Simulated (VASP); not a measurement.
# SiSeS in VASP: settings compared

Aim: see how the results for SiSeS move with the level of theory and the settings. Levels: PBE, PBEsol, LDA, r2SCAN. Tasks: relaxation of cell and atoms.

All numbers are computed with VASP 6.6.1; they aren't measurements. Logs are shortened: lines on timing, memory, paths and dates and some standing lists are left out, and cuts for length are marked.

## 1. The cell of the first run

The cell holds a slab with vacuum, 3 atoms: a = 3.305 Å, b = 3.305 Å, c = 18.000 Å, α = 90.00°, β = 90.00°, γ = 120.00°.

## 2. Relaxation of cell and atoms, PBE

Contents of INCAR:

```
SYSTEM = SiSeS
PREC = Accurate
ENCUT = 500
EDIFF = 1E-7
ISMEAR = -1
SIGMA = 0.02
LREAL = .False.
LASPH = .True.
NELM = 120
ALGO = Normal
ISIF = 3
LWAVE = .False.
LCHARG = .False.
LDIPOL = .True.
IDIPOL = 3
DIPOL = 0.5 0.5 0.500
GGA = PE
IBRION = 2
NSW = 80
EDIFFG = -0.005
GGA_COMPAT = .False.
NELMIN = 4
NELMDL = -8
LATTICE_CONSTRAINTS = .TRUE. .TRUE. .FALSE.
```

Contents of KPOINTS:

```
regular mesh
0
Gamma
  12 12 1
  0 0 0
```

Contents of POSCAR:

```
SiSeS
1.0
    3.3049229100      0.0000000000      0.0000000000
   -1.6524614550      2.8621471976      0.0000000000
    0.0000000000      0.0000000000     18.0000000000
Si S Se
1 1 1
Direct
    0.0000000000      0.0000000000      0.5000000000
    0.3333333333      0.6666666667      0.5746064366
    0.6666666667      0.3333333333      0.4253935634
```

Potentials or basis: VASP PAW PBE potentials, release 64 (Si, S, Se).

Started as:

```bash
> cat potpaw_PBE.64/Si/POTCAR potpaw_PBE.64/S/POTCAR potpaw_PBE.64/Se/POTCAR > POTCAR
> mpirun -np 1 vasp_std > vasp.out
```

OUTCAR:

```text
SYSTEM = SiSeS
   PREC = Accurate
   ENCUT = 500
   EDIFF = 1E-7
   ISMEAR = -1
   LREAL = .False.
   LASPH = .True.
   NELM = 120
   ISIF = 3
   GGA = PE
   IBRION = 2
   NSW = 80
   EDIFFG = -0.005
   NELMIN = 4
   NELMDL = -8

 ion  position               nearest neighbor table
   1  0.000  0.000  0.500-   2 2.33   3 2.33   2 2.33   3 2.33   3 2.33   2 2.33
   2  0.333  0.667  0.575-   1 2.33   1 2.33   1 2.33
   3  0.667  0.333  0.425-   1 2.33   1 2.33   1 2.33

  LATTYP: Found a hexagonal cell.
 ALAT       =     3.3049229100
 C/A-ratio  =     5.4464205339

  Lattice vectors:

 A1 = (   3.3049229100,   0.0000000000,   0.0000000000)
 A2 = (  -1.6524614550,   2.8621471976,   0.0000000000)
 A3 = (   0.0000000000,   0.0000000000,  18.0000000000)

Analysis of symmetry for initial positions (statically):
=====================================================================
 Subroutine PRICEL returns:
 Original cell was already a primitive cell.

 Routine SETGRP: Setting up the symmetry group for a
 hexagonal supercell.

 Subroutine GETGRP returns: Found  6 space group operations
 (whereof  6 operations were pure point group operations)
 out of a pool of 24 trial point group operations.

The static configuration has the point symmetry C_3v.

Analysis of symmetry for dynamics (positions and initial velocities):
=====================================================================
 Subroutine PRICEL returns:
 Original cell was already a primitive cell.

 Routine SETGRP: Setting up the symmetry group for a
 hexagonal supercell.

 Subroutine GETGRP returns: Found  6 space group operations
 (whereof  6 operations were pure point group operations)
 out of a pool of 24 trial point group operations.

The dynamic configuration has the point symmetry C_3v.

 Subroutine INISYM returns: Found  6 space group operations
 (whereof  6 operations are pure point group operations),
 and found     1 'primitive' translations

----------------------------------------------------------------------------------------

                                     Primitive cell

  volume of cell :     170.2652
[... 134 lines left out ...]

------------------------ aborting loop because EDIFF is reached ----------------------------------------

  FORCE on cell =-STRESS in cart. coord.  units (eV):
  Direction    XX          YY          ZZ          XY          YZ          ZX
  --------------------------------------------------------------------------------------
  -------------------------------------------------------------------------------------
  Total        3.5481982      3.5481982      2.7156781      0.0000000      0.0000000     -0.0000000
  in kB       33.3881729     33.3881729     25.5542458      0.0000000      0.0000000     -0.0000000
  external PRESSURE =      30.7768638 kB  Pullay stress =       0.0000000 kB
[... 18 lines left out ...]
  FREE ENERGIE OF THE ION-ELECTRON SYSTEM (eV)
  ---------------------------------------------------
  free  energy   TOTEN  =       -14.0715966146 eV

  energy  without entropy=      -14.0715966146  energy(sigma->0) =      -14.07159661

 dipolmoment           0.000000      0.000000     -0.000075 electrons x Angstroem

--------------------------------------- Ionic step        2  -------------------------------------------

 number of electron      15.9999997 magnetization

------------------------ aborting loop because EDIFF is reached ----------------------------------------

 vacuum level on the upper side and lower side of the slab       (xc-potential included)        -0.007        -0.009

  FORCE on cell =-STRESS in cart. coord.  units (eV):
  Direction    XX          YY          ZZ          XY          YZ          ZX
  --------------------------------------------------------------------------------------
  -------------------------------------------------------------------------------------
  Total       -2.1361735     -2.1361735     -1.2738779      0.0000000     -0.0000000      0.0000000
  in kB      -17.9896837    -17.9896837    -10.7279020      0.0000000     -0.0000000      0.0000000
  external PRESSURE =     -15.5690898 kB  Pullay stress =       0.0000000 kB
[... 246 lines left out ...]
--------------------------------------- Ionic step        9  -------------------------------------------

 number of electron      16.0000002 magnetization

 dipolmoment           0.000000      0.000000      0.016840 electrons x Angstroem

 Free energy of the ion-electron system (eV)
  ---------------------------------------------------
  ext. energy  EPLUGINS =         0.00000000
  ---------------------------------------------------
  free energy    TOTEN  =       -14.28250363 eV

  energy without entropy =      -14.28250363  energy(sigma->0) =      -14.28250363

 E-fermi :  -1.9583     XC(G=0):  -3.7447

 val. band max:       -2.2992257336   @ k =   0.0833   0.0000   0.0000
 cond. band min:      -1.6331307848   @ k =   0.5000   0.0000   0.0000
 fundamental gap:      0.6660949488
 Fermi energy:        -1.9583327882

 k-point     1 :       0.0000    0.0000    0.0000
  band No.  band energies     occupation
      1     -17.5510      2.00000
      2     -15.2991      2.00000
      3      -8.2171      2.00000
      4      -3.8172      2.00000
      5      -3.5331      2.00000
      6      -3.5331      2.00000
      7      -2.3361      2.00000
      8      -2.3361      2.00000
      9       0.3150      0.00000
     10       1.5745      0.00000
     11       2.2227      0.00000
     12       2.2227      0.00000
[... 258 lines left out ...]
      1     -14.5672      2.00000
      2     -14.3980      2.00000
      3     -10.6317      2.00000
      4      -7.4506      2.00000
      5      -7.1332      2.00000
      6      -6.8207      2.00000
      7      -3.7601      2.00000
      8      -3.5414      2.00000
      9       0.0225      0.00000
     10       3.4077      0.00000
     11       3.6005      0.00000
     12       4.5688      0.00000

------------------------ aborting loop because EDIFF is reached ----------------------------------------

 vacuum level on the upper side and lower side of the slab       (xc-potential included)         0.130        -0.167

  FORCE on cell =-STRESS in cart. coord.  units (eV):
  Direction    XX          YY          ZZ          XY          YZ          ZX
  --------------------------------------------------------------------------------------
  -------------------------------------------------------------------------------------
  Total        0.0033217      0.0033217     -0.0055886     -0.0000000      0.0000000      0.0000000
  in kB        0.0294475      0.0294475     -0.0495447     -0.0000000      0.0000000      0.0000000
  external PRESSURE =       0.0031168 kB  Pullay stress =       0.0000000 kB
[... 18 lines left out ...]
  FREE ENERGIE OF THE ION-ELECTRON SYSTEM (eV)
  ---------------------------------------------------
  free  energy   TOTEN  =       -14.2825036310 eV

  energy  without entropy=      -14.2825036284  energy(sigma->0) =      -14.28250363

 reached required accuracy - stopping structural energy minimisation

 vacuum level on the upper side and lower side of the slab         3.648         3.343
```

CONTCAR:

```text
SiSeS
   1.00000000000000
     3.4049305008862718   -0.0000000000000000    0.0000000000000000
    -1.7024652504431359    2.9487563118779585    0.0000000000000000
     0.0000000000000000    0.0000000000000000   18.0000000000000000
  Si              S               Se
     1     1     1
Direct
     0.0000000000000000    0.0000000000000000    0.5028910855968023
     0.3333333332999970    0.6666666667000030    0.5752084070494016
     0.6666666667000030    0.3333333332999970    0.4219005073537960

  0.00000000E+00  0.00000000E+00  0.00000000E+00
  0.00000000E+00  0.00000000E+00  0.00000000E+00
  0.00000000E+00  0.00000000E+00  0.00000000E+00
```

Run time: 4.5 min. Hardware: 1 thread of Intel Xeon 6975P-C (Granite Rapids), shared host; peak memory 0.3 GiB.

Results:

* Free energy: -14.2825 eV
* Relaxed cell: a = 3.405 Å, b = 3.405 Å, c = 18.000 Å, α = 90.00°, β = 90.00°, γ = 120.00°
* Space group after relaxing (to 0.1 Å): P3m1 (No. 156)
* Energy gained by relaxing: 70.3 meV/atom
* Ionic steps: 9
* Largest force after relaxing: 0.003 eV/Å
* Band gap on the k mesh: 0.67 eV (least direct gap 1.40 eV)

Forces in eV/Å, atoms in the order of the input:
```
Si   0.000  0.000 -0.001
S    0.000  0.000  0.003
Se   0.000  0.000 -0.002
```

The path:
```csv
step,energy change (eV),largest force (eV/Å),pressure (GPa),volume (Å³)
1,0.0000,2.0299,3.08,170.27
2,-0.1018,1.3084,-1.56,190.25
3,-0.2096,0.1604,0.08,181.24
4,-0.2095,0.1574,0.13,181.02
5,-0.2106,0.0864,0.04,181.00
6,-0.2106,0.0843,0.01,180.99
7,-0.2109,0.0178,-0.02,180.84
8,-0.2109,0.0032,-0.02,180.86
9,-0.2109,0.0032,0.00,180.73
```

Final structure:
```xyz
3
Lattice="3.4049 0.0000 0.0000 -1.7025 2.9488 0.0000 0.0000 0.0000 18.0000" Properties=species:S:1:pos:R:3 pbc="T T T"
Si    0.0000    0.0000    9.0520
S     0.0000    1.9658   10.3538
Se    1.7025    0.9829    7.5942
```

Caveat: the relaxation moved the vacuum too, so the length across it says nothing of the material; semilocal functionals underestimate gaps, and a narrow one can read as zero.

## 3. Relaxation of cell and atoms, PBEsol

This run uses another cell than the first one.

Contents of INCAR:

```
SYSTEM = SiSeS
ALGO = Normal ; DIPOL = 0.5 0.5 0.309
EDIFF = 1E-7 ; EDIFFG = -0.005
ENCUT = 500 ; GGA = PS
GGA_COMPAT = .FALSE. ; IBRION = 2
IDIPOL = 3 ; ISIF = 3
ISMEAR = -1 ; LASPH = .TRUE.
LATTICE_CONSTRAINTS = .TRUE. .TRUE. .FALSE. ; LCHARG = .FALSE.
LDIPOL = .TRUE. ; LREAL = .FALSE.
LWAVE = .FALSE. ; NELM = 120
NELMDL = -8 ; NELMIN = 4
NSW = 80 ; PREC = Accurate
SIGMA = 0.02
```

Contents of KPOINTS:

```
k-points
0
G
  12 12 1
  0 0 0
```

Contents of POSCAR:

```
SiSeS
1.0
    3.4059254448      0.0000000000      0.0000000000
   -1.7029627224      2.9496179586      0.0000000000
    0.0000000000      0.0000000000     29.1716634352
Si S Se
1 1 1
Direct
    0.0000000000      0.0000000000      0.3102619601
    0.3333333333      0.6666666667      0.3549364693
    0.6666666667      0.3333333333      0.2603572921
```

Potentials or basis: VASP PAW PBE potentials, release 64 (Si, S, Se).

Started as:

```bash
> cat potpaw_PBE.64/Si/POTCAR potpaw_PBE.64/S/POTCAR potpaw_PBE.64/Se/POTCAR > POTCAR
> mpirun -np 1 vasp_std > vasp.out
```

It took 12 min on 1 thread of Intel Xeon 6975P-C (Granite Rapids), shared host; peak memory 0.49 GiB.

It converged, with:

* Free energy: -15.4067 eV
* Relaxed cell: a = 3.366 Å, b = 3.366 Å, c = 29.172 Å, α = 90.00°, β = 90.00°, γ = 120.00°
* Space group after relaxing (to 0.1 Å): P3m1 (No. 156)
* Energy gained by relaxing: 4.4 meV/atom
* Ionic steps: 7
* Band gap on the k mesh: 0.57 eV (least direct gap 1.38 eV)

Forces on the atoms (eV/Å):
```
Si   0.000  0.000  0.000
S    0.000  0.000  0.002
Se   0.000  0.000 -0.002
```

Step by step:
```tsv
step	energy change (eV)	largest force (eV/Å)	pressure (GPa)	volume (Å³)
1	0.0000	0.1750	-0.48	293.06
2	-0.0093	0.1602	0.29	283.14
3	-0.0131	0.0398	0.01	286.53
4	-0.0131	0.0353	0.00	286.66
5	-0.0131	0.0144	-0.01	286.52
6	-0.0131	0.0180	-0.01	286.49
7	-0.0132	0.0023	0.00	286.21
```

Final structure:
```yaml
crystal:
  lattice:
    - [3.36586, 0.00000, 0.00000]
    - [-1.68293, 2.91492, 0.00000]
    - [0.00000, 0.00000, 29.17166]
  atoms:
    - { symbol: Si, position: [0.00000, 0.00000, 0.31028] }
    - { symbol: S, position: [0.33333, 0.66667, 0.35481] }
    - { symbol: Se, position: [0.66667, 0.33333, 0.26046] }
```

Levels at points of the mesh, in eV from the valence-band top:
| k point | band 4 | band 5 | band 6 | band 7 | band 8 | band 9 | band 10 | band 11 | band 12 |
| --- | --- | --- | --- | --- | --- | --- | --- | --- | --- |
| (0.00, 0.00, 0.00) | -1.69 | -1.26 | -1.26 | -0.04 | -0.04 | 2.76 | 3.91 | 4.54 | 4.54 |
| (0.50, 0.00, 0.00) | -6.14 | -3.36 | -3.08 | -1.46 | -0.81 | 0.57 | 4.25 | 4.80 | 5.71 |

Caveat: the relaxation moved the vacuum too, so the length across it says nothing of the material; semilocal functionals underestimate gaps, and a narrow one can read as zero; the PAW data sets were made with another functional, which shifts forces and pressure a little.

## 4. Relaxation of cell and atoms, LDA

This run uses another cell than the first one.

Contents of INCAR:

```
SYSTEM = SiSeS
ALGO = Normal ; DIPOL = 0.5 0.5 0.309
EDIFF = 1E-7 ; EDIFFG = -0.005
ENCUT = 500 ; GGA_COMPAT = .FALSE.
IBRION = 2 ; IDIPOL = 3
ISIF = 3 ; ISMEAR = -1
LASPH = .TRUE. ; LATTICE_CONSTRAINTS = .TRUE. .TRUE. .FALSE.
LCHARG = .FALSE. ; LDIPOL = .TRUE.
LREAL = .FALSE. ; LWAVE = .FALSE.
NELM = 120 ; NELMDL = -8
NELMIN = 4 ; NSW = 80
PREC = Accurate ; SIGMA = 0.02
```

KPOINTS is that of step 3.

POSCAR is that of step 3.

Potentials or basis: VASP PAW LDA potentials, release 64 (Si, S, Se).

Started as:

```bash
> cat potpaw_LDA.64/Si/POTCAR potpaw_LDA.64/S/POTCAR potpaw_LDA.64/Se/POTCAR > POTCAR
> mpirun -np 1 vasp_std > vasp.out
```

It took 9.4 min on 1 thread of Intel Xeon 6975P-C (Granite Rapids), shared host; peak memory 0.37 GiB.

It converged, with:

```yaml
Free_energy: -16.1416 eV
Relaxed_cell: a = 3.344 Å, b = 3.344 Å, c = 29.172 Å, α = 90.00°, β = 90.00°, γ = 120.00°
Space_group_after_relaxing_to_0.1_Å: P3m1 (No. 156)
Energy_gained_by_relaxing: 12.0 meV/atom
Ionic_steps: 6
Band_gap_on_the_k_mesh: 0.53 eV (least direct gap 1.36 eV)
```

Forces in eV/Å, atoms in the order of the input:
```
Si   0.000  0.000  0.000
S    0.000  0.000  0.003
Se   0.000  0.000 -0.003
```

The path:
| step | energy change (eV) | largest force (eV/Å) | pressure (GPa) | volume (Å³) |
| --- | --- | --- | --- | --- |
| 1 | 0.0000 | 0.3510 | -0.80 | 293.06 |
| 2 | -0.0248 | 0.2481 | 0.50 | 277.04 |
| 3 | -0.0358 | 0.0388 | 0.00 | 282.57 |
| 4 | -0.0358 | 0.0399 | 0.02 | 282.36 |
| 5 | -0.0359 | 0.0216 | -0.01 | 282.62 |
| 6 | -0.0359 | 0.0029 | 0.00 | 282.53 |

Final structure:
```
Si S Se
1.0
     3.34415    0.00000    0.00000
    -1.67207    2.89612    0.00000
     0.00000    0.00000   29.17166
Si S Se
1 1 1
Direct
  0.00000 0.00000 0.31029
  0.33333 0.66667 0.35456
  0.66667 0.33333 0.26071
```

Levels at points of the mesh, in eV from the valence-band top:
```
           k point  band 4  band 5  band 6  band 7  band 8  band 9  band 10  band 11  band 12
(0.00, 0.00, 0.00)   -1.76   -1.28   -1.28   -0.04   -0.04    2.79     3.94     4.54     4.54
(0.50, 0.00, 0.00)   -6.24   -3.41   -3.11   -1.50   -0.83    0.53     4.20     4.77     5.65
```

Caveat: the relaxation moved the vacuum too, so the length across it says nothing of the material; semilocal functionals underestimate gaps, and a narrow one can read as zero.

(Continued in part 2 of 2.)
